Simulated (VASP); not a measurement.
Al2O3, 5 atoms in the cell. The structure is trigonal, space group R3m (No. 160). Conventional cell: a = 3.007 Å, b = 3.007 Å, c = 17.348 Å, α = 90.00°, β = 90.00°, γ = 120.00°. Al (site symmetry 3m) has 6 O at 1.97 to 1.99 Å within 2.6 Å. Al (site symmetry 3m) has 5 O at 1.74 to 1.97 Å within 2.3 Å. Within 2.3 Å of O (site symmetry 3m) lie 3 Al at 1.74 Å. Within 2.7 Å of O (site symmetry 3m) lie 4 Al at 1.93 to 1.99 Å and 6 O at 2.57 to 2.62 Å. Within 2.7 Å of O (site symmetry 3m) lie 4 Al at 1.97 Å and 6 O at 2.57 to 2.60 Å.  This cell differs from its parent crystal: atoms shifted along a free coordinate.

```yaml
Program: VASP 6.6.1
Task: single point
Functional: PBE
Potentials_or_basis: VASP PAW PBE potentials, release 64 (Al, O)
Cutoff: 600 eV
k_mesh: 9 × 9 × 9
Occupations: gaussian, width 0.05 eV
Spin: no spin polarisation
Dipole_correction: no
Further_INCAR_settings: ALGO = Normal; EDIFF = 1e-06; NBANDS = 20
```

Potentials or basis: VASP PAW PBE potentials, release 64 (Al, O).

Command:

```console
$ cat potpaw_PBE.64/Al/POTCAR potpaw_PBE.64/O/POTCAR > POTCAR
$ mpirun -np 1 vasp_std > vasp.out
```

Hardware: 1 thread of Intel Xeon 8259CL, with other jobs on the host.

Estimate the wall time of this run.

It took 6.1 min on 1 thread of Intel Xeon 8259CL, with other jobs on the host, peak memory 0.33 GiB. Counts: scf iterations 13, k points 85.
